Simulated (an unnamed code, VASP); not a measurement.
Two plane-wave programs on SrAlO4

The input INCAR:

```
ALGO     = Normal         # electronic algorithm
EDIFF    = 1E-7           # SCF threshold, eV
EDIFFG   = -0.08          # ionic threshold
ENCUT    = 600            # plane-wave cutoff, eV
GGA      = PE             # functional
GGA_COMPAT= F            
IBRION   = 2              # ionic algorithm
ISIF     = 3              # what is computed and relaxed
ISMEAR   = 0              # smearing method
LASPH    = T              # aspherical terms in the spheres
LCHARG   = F              # write CHGCAR
LREAL    = F              # projectors in reciprocal space
LWAVE    = F              # write WAVECAR
NELM     = 120            # most SCF steps
NELMIN   = 4            
NSW      = 36             # ionic steps
PREC     = Accurate       # precision mode
SIGMA    = 0.2            # smearing width, eV
```

Contents of KPOINTS:

```
k-points
0
Gamma
  5 5 3
```

POSCAR

```
SrAlO4
1.0
    3.6466779100      0.0000000000      0.0000000000
    0.0000000000      3.6466779100      0.0000000000
    0.0000000000      0.0000000000      6.2851185000
Sr Al O
1 1 4
Direct
    0.5000000000      0.5000000000      0.0000000000
    0.0000000000      0.0000000000      0.5000000000
    0.5000000000      0.0000000000      0.5000000000
    0.0000000000      0.5000000000      0.5000000000
    0.5000000000      0.5000000000      0.5000000000
    0.0000000000      0.0000000000      0.0000000000
```

Input for the unnamed code:

```yaml
crystal:
  lattice:
    - [3.64667791, 0.0, 0.0]
    - [0.0, 3.64667791, 0.0]
    - [0.0, 0.0, 6.2851185]
  atoms:
    - { symbol: Sr, position: [0.5, 0.5, 0.0] }
    - { symbol: Al, position: [0.0, 0.0, 0.5] }
    - { symbol: O, position: [0.5, 0.0, 0.5] }
    - { symbol: O, position: [0.0, 0.5, 0.5] }
    - { symbol: O, position: [0.5, 0.5, 0.5] }
    - { symbol: O, position: [0.0, 0.0, 0.0] }
basis:
  ecutwfc: 420
kpoints:
  mp_grid: { grid: [5, 5, 3] }
hamiltonian:
  xc: pbe
scf:
  occupations: { method: gaussian, width: 0.2 }
  lower_state_search: "off"
output:
  forces: true
  stress: true
  eigenvalues: true
relax:
  adjacent_minimum: "off"
  f_tol: 0.08
  max_steps: 16
  cell: { stress_tol: 0.8 }
```

Alike in both runs: task relaxation of cell and atoms; functional PBE; k mesh 5 × 5 × 3; occupations gaussian, width 0.2 eV; no spin polarisation.

|  | VASP | unnamed code |
| --- | --- | --- |
| version | VASP 6.6.1 | unnamed code |
| potentials or method | VASP PAW PBE potentials, release 64 (Sr_sv, Al, O) | scalar-relativistic, plane waves, PAW |
| plane-wave cutoff (eV) | 600 | 420 |
| valence electrons in the cell | 37 | 37 |

The unnamed code gave:

```
gap on the k mesh at the Fermi level, each at its own relaxed structure (eV)  : none
relaxed volume (Å³/atom)                                                      : 11.40
relaxed length of the cell vector where the two differ most in proportion (Å) : 4.644
```

Task: What did VASP give for the same quantities?

Result: gap on the k mesh at the Fermi level, each at its own relaxed structure (eV): none; relaxed volume (Å³/atom): 11.46; relaxed length of the cell vector where the two differ most in proportion (Å): 4.654.

A gap of «none» marks a metal or a gap that the smearing closes.

Noted on VASP's run: the volume moved by over 15 %.

How long it took:

|  | unnamed code | VASP |
| --- | --- | --- |
| wall time | 23 s | not given |
| run on | 1 thread | 1 core |
| processor | Intel Xeon Platinum 8259CL (Skylake/Cascade Lake) | Intel Xeon 8259CL |
| launch command | `dft run input.yaml --threads 1 --pin off --max-ram 2560MiB --backend cpu --events-out ev --progress --plain --runs-dir out` | `mpirun -np 1 vasp_std > vasp.out` |

Each time is that of a single run on a host shared with other jobs, which can slow it. The unnamed code's time covers its whole relaxation, of 9 steps. The unnamed code was a development build.
